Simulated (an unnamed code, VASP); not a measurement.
# Two plane-wave programs on Sn

```xyz
2
Lattice="-2.9099 2.9099 1.5870 2.9099 -2.9099 1.5870 2.9099 2.9099 -1.5870" Properties=species:S:1:pos:R:3 pbc="T T T"
Sn    0.0000    2.9099    0.7935
Sn    0.0000    0.0000    0.0000
```

Alike in both runs: functional PBEsol; k mesh 14 × 14 × 14; occupations gaussian, width 0.1 eV; no spin polarisation.

The unnamed code relaxed the structure, and its values are those at the end. VASP's run is a single point on that final structure, the one shown.

```csv
,VASP,unnamed code
version,VASP 6.6.1,unnamed code
potentials or method,"VASP PAW PBE potentials, release 64 (Sn_d)","scalar-relativistic, plane waves, PAW"
plane-wave cutoff (eV),520,420
valence electrons in the cell,28,28
```

|  | VASP | unnamed code | unnamed code less VASP |
| --- | --- | --- | --- |
| gap on the k mesh at the Fermi level (eV) | none | none | - |
| pressure (GPa) | 0.0 | 0.0 | +0.04 |

VASP's potentials were made for PBE, not for PBEsol. A gap of «none» marks a metal or a gap that the smearing closes. The functional is the same, so the differences come from potentials, cutoffs and numerics.

Cost of the runs:

|  | unnamed code | VASP |
| --- | --- | --- |
| wall time | 71 s | not given |
| run on | 1 thread | 1 core |
| processor | Intel Xeon at 2.7 GHz | Intel Xeon 8259CL |
| launch command | `dft run input.yaml --threads 1 --pin off --max-ram 2560MiB --backend cpu --events-out ev --progress --plain --runs-dir out` | `mpirun -np 1 vasp_std > vasp.out` |

Each run was timed once on a host shared with other jobs, which can slow it. The unnamed code's time covers its whole relaxation, of 5 steps. The unnamed code was a development build. These times show the scale of the cost.
